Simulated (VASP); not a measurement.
# Si (C2/m) in VASP: a series of runs

The runs below take Si through single point, with LDA.

Everything below comes from runs of VASP 6.6.1. Logs are shortened: lines on timing, memory, paths and dates and some standing lists are left out, and cuts for length are marked.

## Step 1: The cell of the first run

It takes space group C2/m (No. 12, monoclinic). Conventional cell: a = 13.580 Å, b = 3.855 Å, c = 6.290 Å, α = 90.00°, β = 96.66°, γ = 90.00°. Within 3.0 Å of Si (site symmetry m) lie 4 Si at 2.31 to 2.38 Å. Within 3.1 Å of Si (site symmetry m) lie 4 Si at 2.36 to 2.38 Å. Si (site symmetry m) has 4 Si at 2.30 to 2.33 Å within 3.0 Å. Within 3.0 Å of Si (site symmetry m) lie 4 Si at 2.30 to 2.37 Å.

## Step 2: Single point, LDA (strain -0.0100 x Voigt [1, -1, 0, 0, 0, 0])

File INCAR:

```
SYSTEM = Si
PREC = Accurate
ENCUT = 520
EDIFF = 1E-7
ISMEAR = 0
SIGMA = 0.03
LREAL = .FALSE.
LASPH = .TRUE.
NELM = 80
ALGO = Normal
ISIF = 2
LWAVE = .FALSE.
LCHARG = .TRUE.
GGA = CA
LELF = .TRUE.
LVHAR = .TRUE.
NBANDS = 26
```

File KPOINTS:

```
regular mesh
0
G
  10 10 6
  0 0 0
```

File POSCAR:

```
Si
1.0
    6.7900273406     -1.9274885678      0.0019555789
    6.7900273406      1.9274885678      0.0019555789
   -0.7316849916      0.0000000000      6.2471364583
Si
8
Direct
    0.0552606043      0.0552606043      0.8732930182
    0.9447393957      0.9447393957      0.1267069818
    0.5589873877      0.5589873877      0.6532364403
    0.4410126123      0.4410126123      0.3467635597
    0.2124950295      0.2124950295      0.0571328851
    0.7875049705      0.7875049705      0.9428671149
    0.7270489246      0.7270489246      0.5856835384
    0.2729510754      0.2729510754      0.4143164616
```

Potentials or basis: VASP PAW LDA potentials, release 64 (Si).

Launch:

```bash
$ cat potpaw_LDA.64/Si/POTCAR > POTCAR
$ mpirun -np 1 vasp_std > vasp.out
```

OUTCAR:

```text
SYSTEM = Si
   PREC = Accurate
   ENCUT = 520
   EDIFF = 1E-7
   ISMEAR = 0
   LREAL = .FALSE.
   LASPH = .TRUE.
   NELM = 80
   ISIF = 2
   GGA = CA

 ion  position               nearest neighbor table
   1  0.055  0.055  0.873-   5 2.31   2 2.31   3 2.38   3 2.38
   2  0.945  0.945  0.127-   6 2.31   1 2.31   4 2.38   4 2.38
   3  0.559  0.559  0.653-   4 2.36   7 2.37   1 2.38   1 2.38
   4  0.441  0.441  0.347-   3 2.36   8 2.37   2 2.38   2 2.38
   5  0.212  0.212  0.057-   8 2.30   1 2.31   6 2.33   6 2.33
   6  0.788  0.788  0.943-   7 2.30   2 2.31   5 2.33   5 2.33
   7  0.727  0.727  0.586-   6 2.30   8 2.33   8 2.33   3 2.37
   8  0.273  0.273  0.414-   5 2.30   7 2.33   7 2.33   4 2.37

  LATTYP: Found a base centered monoclinic cell.
 ALAT       =    13.5800552444
 B/A-ratio  =     0.2838705047
 C/A-ratio  =     0.4631674218
 COS(beta)  =    -0.1160420352

  Lattice vectors:

 A1 = (   6.7900273406,  -1.9274885678,   0.0019555789)
 A2 = (   6.7900273406,   1.9274885678,   0.0019555789)
 A3 = (  -0.7316849916,   0.0000000000,   6.2471364583)

Analysis of symmetry for initial positions (statically):
=====================================================================
 Subroutine PRICEL returns:
 Original cell was already a primitive cell.

 Routine SETGRP: Setting up the symmetry group for a
 base centered monoclinic supercell.

 Subroutine GETGRP returns: Found  4 space group operations
 (whereof  4 operations were pure point group operations)
 out of a pool of  4 trial point group operations.

The static configuration has the point symmetry C_2h.

Analysis of symmetry for dynamics (positions and initial velocities):
=====================================================================
 Subroutine PRICEL returns:
 Original cell was already a primitive cell.

 Routine SETGRP: Setting up the symmetry group for a
 base centered monoclinic supercell.

 Subroutine GETGRP returns: Found  4 space group operations
 (whereof  4 operations were pure point group operations)
 out of a pool of  4 trial point group operations.

The dynamic configuration has the point symmetry C_2h.

 Subroutine INISYM returns: Found  4 space group operations
 (whereof  4 operations are pure point group operations),
 and found     1 'primitive' translations

----------------------------------------------------------------------------------------

                                     Primitive cell

  volume of cell :     163.5268

  direct lattice vectors                    reciprocal lattice vectors
     6.790027341 -1.927488568  0.001955579     0.073634922 -0.259404911  0.008624362
     6.790027341  1.927488568  0.001955579     0.073634922  0.259404911  0.008624362
    -0.731684992  0.000000000  6.247136458    -0.000046101  0.000000000  0.160067941

  length of vectors
     7.058306262  7.058306262  6.289839176     0.269791381  0.269791381  0.160067947

  position of ions in fractional coordinates (direct lattice)
     0.055260604  0.055260604  0.873293018
     0.944739396  0.944739396  0.126706982
     0.558987388  0.558987388  0.653236440
     0.441012612  0.441012612  0.346763560
     0.212495029  0.212495029  0.057132885
     0.787504971  0.787504971  0.942867115
     0.727048925  0.727048925  0.585683538
     0.272951075  0.272951075  0.414316462

  ion indices of the primitive-cell ions
   primitive index   ion index
                 1           1
                 2           2
                 3           3
                 4           4
                 5           5
                 6           6
                 7           7
                 8           8

----------------------------------------------------------------------------------------

 KPOINTS: regular mesh

Automatic generation of k-mesh.
 Grid dimensions read from file:
 generate k-points for:   10   10    6

 Generating k-lattice:

  Cartesian coordinates                     Fractional coordinates (reciprocal lattice)
     0.007363492 -0.025940491  0.000862436     0.100000000  0.000000000 -0.000000000
     0.007363492  0.025940491  0.000862436     0.000000000  0.100000000 -0.000000000
    -0.000007683  0.000000000  0.026677990     0.000000000  0.000000000  0.166666667

  Length of vectors
     0.026979138  0.026979138  0.026677991

  Shift w.r.t. Gamma in fractional coordinates (k-lattice)
     0.000000000  0.000000000  0.000000000

 Subroutine IBZKPT returns following result:
 ===========================================

 Found    172 irreducible k-points:

 Following reciprocal coordinates:
            Coordinates               Weight
  0.000000  0.000000  0.000000      1.000000
  0.100000  0.000000 -0.000000      4.000000
  0.200000  0.000000 -0.000000      4.000000
  0.300000  0.000000  0.000000      4.000000
  0.400000  0.000000  0.000000      4.000000
  0.500000  0.000000  0.000000      2.000000
[... 16 lines left out ...]
  0.300000  0.300000  0.000000      2.000000
  0.400000  0.300000  0.000000      4.000000
 [... further k-points ...]
   k-points           NKPTS =    172   k-points in BZ     NKDIM =    172   number of bands    NBANDS=     26
   number of dos      NEDOS =    301   number of ions     NIONS =      8
   total plane-waves  NPLWV = 139968
   dimension x,y,z NGX =    54 NGY =   54 NGZ =   48
   dimension x,y,z NGXF=   108 NGYF=  108 NGZF=   96
   ions per type =               8
   NGX,Y,Z   is equivalent  to a cutoff of  12.72, 12.72, 12.69 a.u.
   NGXF,Y,Z  is equivalent  to a cutoff of  25.44, 25.44, 25.37 a.u.
 SYSTEM =  Si
   PREC   = accura    normal or accurate (medium, high low for compatibility)
   ISTART =      0    job   : 0-new  1-cont  2-samecut
   ICHARG =      2    charge: 1-file 2-atom 10-const
   ISPIN  =      1    spin polarized calculation?
   LNONCOLLINEAR =      F non collinear calculations
   LSORBIT =      F    spin-orbit coupling
   LASPH  =      T    aspherical Exc in radial PAW
   ENCUT  =  520.0 eV  38.22 Ry    6.18 a.u.  13.12 13.12 11.69*2*pi/ulx,y,z
   NELM   =     80;   NELMIN=  2; NELMDL= -5     # of ELM steps
   EDIFF  = 0.1E-06   stopping-criterion for ELM
   LREAL  =      F    real-space projection
   EDIFFG = 0.1E-05   stopping-criterion for IOM
   NSW    =      0    number of steps for IOM
   IBRION =     -1    ionic relax: 0-MD 1-quasi-New 2-CG
   NFREE  =      0    steps in history (QN), initial steepest desc. (CG)
   ISIF   =      2    stress and relaxation
   ISYM   =      2    0-nonsym 1-usesym 2-fastsym
   POTIM  = 0.5000    time-step for ionic-motion
   TEBEG  =    0.0;   TEEND  =   0.0 temperature during run
   PSTRESS=    0.0 pullay stress
   NELECT =      32.0000    total number of electrons
   NUPDOWN=      -1.0000    fix difference up-down
   EMIN   =  10.00;   EMAX   =-10.00  energy-range for DOS
   EFERMI =   0.00;   METHOD = LEGACY
   ISMEAR =     0;   SIGMA  =   0.03  broadening in eV -4-tet -1-fermi 0-gaus
   EFERMI_NEDOS =   21; number of points for ismear=-14 and -15
   IALGO  =     38    algorithm
   IMIX   =      4    mixing-type and parameters
     AMIX     =   0.40;   BMIX     =  1.00
     AMIX_MAG =   1.60;   BMIX_MAG =  1.00
  volume/ion in A,a.u.               =      20.44       137.94
  Fermi-wavevector in a.u.,A,eV,Ry     =   0.950448  1.796087 12.290850  0.903352
  Thomas-Fermi vector in A             =   2.078826
   LORBIT       =      0    0 simple, 1 ext, 2 COOP (PROOUT), +10 PAW based schemes
   GGA     = CA    functional components
   LHFCALC =     F    Hartree Fock is set to
   AEXX    =    0.0000 exact exchange contribution
   IVDW    =     0    specifies the selected vdW correction
   LEPSILON=     F    determine dielectric tensor
   LRPA    =     F    only Hartree local field effects (RPA)
 non-spin polarized calculation
 Gauss-broadening in eV      SIGMA  =   0.03
  energy-cutoff  :      520.00
  volume of cell :      163.53
 maximum number of plane-waves:      4426
 NGX is ok and might be reduce to    54

 number of electron      32.0000001 magnetization

 Free energy of the ion-electron system (eV)
  ---------------------------------------------------
  ext. energy  EPLUGINS =         0.00000000
  ---------------------------------------------------
  free energy    TOTEN  =       -47.06753427 eV

  energy without entropy =      -47.06748309  energy(sigma->0) =      -47.06750868

 E-fermi :   5.8023     XC(G=0):  -9.4566

 val. band max:        5.7922224319   @ k =   0.0000   0.0000   0.0000
 cond. band min:       5.8126843454   @ k =   0.5000   0.5000   0.5000
 fundamental gap:      0.0204619136
 Fermi energy:         5.8023273577

 k-point     1 :       0.0000    0.0000    0.0000
  band No.  band energies     occupation
      1      -6.5687      2.00000
      2      -4.1877      2.00000
      3      -4.0388      2.00000
      4      -3.4936      2.00000
      5      -1.6309      2.00000
      6      -1.0601      2.00000
[... 18 lines left out ...]
     25       9.1848      0.00000
     26       9.3645      0.00000

 k-point     2 :       0.1000    0.0000   -0.0000
  band No.  band energies     occupation
      1      -6.4756      2.00000
      2      -4.2317      2.00000
      3      -3.8320      2.00000
      4      -3.4129      2.00000
      5      -1.7149      2.00000
      6      -1.0317      2.00000
[... 18 lines left out ...]
     25       9.3492      0.00000
     26       9.7266      0.00000

 k-point     3 :       0.2000    0.0000   -0.0000
  band No.  band energies     occupation
      1      -6.1983      2.00000
      2      -4.1621      2.00000
      3      -3.4440      2.00000
      4      -3.1706      2.00000
      5      -1.9938      2.00000
      6      -1.0288      2.00000
[... 18 lines left out ...]
     25       9.5907      0.00000
     26       9.8746      0.00000

 k-point     4 :       0.3000    0.0000    0.0000
  band No.  band energies     occupation
      1      -5.7441      2.00000
      2      -3.9379      2.00000
      3      -3.1636      2.00000
      4      -2.7194      2.00000
      5      -2.4427      2.00000
      6      -1.1554      2.00000
[... 18 lines left out ...]
     25       9.8830      0.00000
     26      10.5481      0.00000

 k-point     5 :       0.4000    0.0000    0.0000
  band No.  band energies     occupation
      1      -5.1284      2.00000
      2      -3.6204      2.00000
      3      -3.5577      2.00000
      4      -2.7415      2.00000
      5      -1.9959      2.00000
      6      -1.1595      2.00000
[... 18 lines left out ...]
     25      10.4131      0.00000
     26      10.8979      0.00000

 k-point     6 :       0.5000    0.0000    0.0000
  band No.  band energies     occupation
      1      -4.3938      2.00000
      2      -4.3747      2.00000
      3      -3.2386      2.00000
      4      -2.9988      2.00000
      5      -1.4406      2.00000
      6      -0.9224      2.00000
[... 427 lines left out ...]
 k-point    21 :      -0.3000    0.2000    0.0000
  band No.  band energies     occupation
      1      -4.5306      2.00000
      2      -4.0915      2.00000
      3      -3.6894      2.00000
      4      -2.3728      2.00000
      5      -1.9888      2.00000
      6      -0.6929      2.00000
[... 18 lines left out ...]
     25      10.9551      0.00000
     26      11.0472      0.00000

 k-point    22 :      -0.2000    0.2000    0.0000
  band No.  band energies     occupation
      1      -5.2275      2.00000
      2      -3.3118      2.00000
      3      -3.2534      2.00000
      4      -2.8192      2.00000
      5      -2.6376      2.00000
      6      -1.1913      2.00000
[... 18 lines left out ...]
     25      10.2187      0.00000
     26      10.3700      0.00000

 k-point    23 :       0.3000    0.3000    0.0000
  band No.  band energies     occupation
      1      -6.3545      2.00000
      2      -5.2021      2.00000
      3      -3.4535      2.00000
      4      -2.9080      2.00000
      5      -2.2699      2.00000
      6      -0.8479      2.00000
[... 18 lines left out ...]
     25       9.1202      0.00000
     26       9.9450      0.00000

 k-point    24 :       0.4000    0.3000    0.0000
  band No.  band energies     occupation
      1      -6.1979      2.00000
      2      -5.2650      2.00000
      3      -3.3284      2.00000
      4      -2.6853      2.00000
      5      -2.4013      2.00000
      6      -0.8843      2.00000
[... 18 lines left out ...]
     25       9.2729      0.00000
     26       9.3702      0.00000

 [... further k-points ...]

------------------------ aborting loop because EDIFF is reached ----------------------------------------

  FORCE on cell =-STRESS in cart. coord.  units (eV):
  Direction    XX          YY          ZZ          XY          YZ          ZX
  --------------------------------------------------------------------------------------
  -------------------------------------------------------------------------------------
  Total        1.8726875     -1.7796829      0.0604776      0.0000000      0.0000000      0.3412992
  in kB       18.3479239    -17.4366978      0.5925382      0.0000000      0.0000000      3.3439273
  external PRESSURE =       0.5012548 kB  Pullay stress =       0.0000000 kB

 VOLUME and BASIS-vectors are now :
 -----------------------------------------------------------------------------
  energy-cutoff  :      520.00
  volume of cell :      163.53
      direct lattice vectors                 reciprocal lattice vectors
     6.790027341 -1.927488568  0.001955579     0.073634922 -0.259404911  0.008624362
     6.790027341  1.927488568  0.001955579     0.073634922  0.259404911  0.008624362
    -0.731684992  0.000000000  6.247136458    -0.000046101  0.000000000  0.160067941

 POSITION                                       TOTAL-FORCE (eV/Angst)
 -----------------------------------------------------------------------------------
      0.11147      0.00000      5.45580        -0.052933      0.000000     -0.205967
     12.73690      0.00000      0.79525         0.052933      0.000000      0.205967
      7.11312      0.00000      4.08304        -0.134228      0.000000      0.133846
      5.73525      0.00000      2.16800         0.134228      0.000000     -0.133846
      2.84389      0.00000      0.35775         0.121006      0.000000     -0.013439
     10.00448      0.00000      5.89330        -0.121006      0.000000      0.013439
      9.44483      0.00000      3.66169         0.161814      0.000000     -0.101726
      3.40354      0.00000      2.58936        -0.161814      0.000000      0.101726
 -----------------------------------------------------------------------------------
    total drift:                                0.000000      0.000000     -0.000000

  FREE ENERGIE OF THE ION-ELECTRON SYSTEM (eV)
  ---------------------------------------------------
  free  energy   TOTEN  =       -47.0675342736 eV

  energy  without entropy=      -47.0674830943  energy(sigma->0) =      -47.06750868
```

Run time: 33 min. Hardware: 1 thread of Intel Xeon 8481C, shared host; peak memory 0.61 GiB.

Results:

```yaml
Free_energy: -47.0675 eV
Pressure: 0.1 GPa
Largest_force: 0.213 eV/Å
Band_gap_on_the_k_mesh: 0.02 eV (least direct gap 0.27 eV)
```

Forces in eV/Å, atoms in the order of the input:
```
Si  -0.053  0.000 -0.206
Si   0.053  0.000  0.206
Si  -0.134  0.000  0.134
Si   0.134  0.000 -0.134
Si   0.121  0.000 -0.013
Si  -0.121  0.000  0.013
Si   0.162  0.000 -0.102
Si  -0.162  0.000  0.102
```

Caveat: the cell differs from its parent crystal (strain -0.0100 x Voigt [1, -1, 0, 0, 0, 0]). A k mesh can miss the band edges.

## Step 3: Single point, LDA (strain +0.0100 x Voigt [1, -1, 0, 0, 0, 0])

File INCAR:

```
ALGO = Normal
EDIFF = 1E-6
ENCUT = 520
GGA = CA
ISIF = 2
ISMEAR = 0
LASPH = T
LCHARG = F
LREAL = F
LWAVE = F
NBANDS = 26
NELM = 100
PREC = Accurate
SIGMA = 0.03
```

File KPOINTS:

```
k-points
0
Gamma
  10 10 6
```

POSCAR, as its differences from that of step 2:

```diff
@@ -2,5 +2,5 @@
 1.0
-    6.7900273406     -1.9274885678      0.0019555789
-    6.7900273406      1.9274885678      0.0019555789
-   -0.7316849916      0.0000000000      6.2471364583
+    6.9271996102     -1.8893204774      0.0019555789
+    6.9271996102      1.8893204774      0.0019555789
+   -0.7464665066      0.0000000000      6.2471364583
 Si
```

Potentials or basis: VASP PAW LDA potentials, release 64 (Si).

Launch:

```bash
$ cat potpaw_LDA.64/Si/POTCAR > POTCAR
$ mpirun -np 1 vasp_std > vasp.out
```

Wall time 32 min (1 thread of Intel Xeon 8481C, shared host); peak memory 0.62 GiB.

The run converged. Its results:

```
Free energy            : -47.0675 eV
Pressure               : 0.1 GPa
Largest force          : 0.205 eV/Å
Band gap on the k mesh : 0.23 eV (least direct gap 0.56 eV)
```

Forces in eV/Å, atoms in the order of the input:
```
Si   0.038  0.000  0.202
Si  -0.038  0.000 -0.202
Si   0.115  0.000 -0.140
Si  -0.115  0.000  0.140
Si  -0.121  0.000  0.016
Si   0.121  0.000 -0.016
Si  -0.147  0.000  0.101
Si   0.147  0.000 -0.101
```

Stress tensor (GPa, compression positive):
```
-1.64  0.00 -0.34
 0.00  1.95  0.00
-0.34  0.00  0.09
```

Levels at points of the mesh, in eV from the valence-band top:
```tsv
k point	band 14	band 15	band 16	band 17	band 18	band 19
(0.00, 0.00, 0.00)	-0.77	-0.32	0.00	0.56	1.43	1.49
(0.50, 0.00, 0.00)	-2.87	-2.28	-1.94	0.67	1.41	1.71
(0.50, 0.50, 0.00)	-1.09	-0.68	-0.36	0.38	1.03	2.18
(0.00, 0.00, 0.50)	-1.34	-1.05	-1.00	0.91	1.27	1.74
(0.50, 0.00, 0.50)	-1.98	-1.79	-1.51	0.90	1.27	1.48
(0.50, 0.50, 0.50)	-1.53	-1.11	-0.74	0.23	1.24	1.34
```

Caveat: the cell differs from its parent crystal (strain +0.0100 x Voigt [1, -1, 0, 0, 0, 0]). A k mesh can miss the band edges.
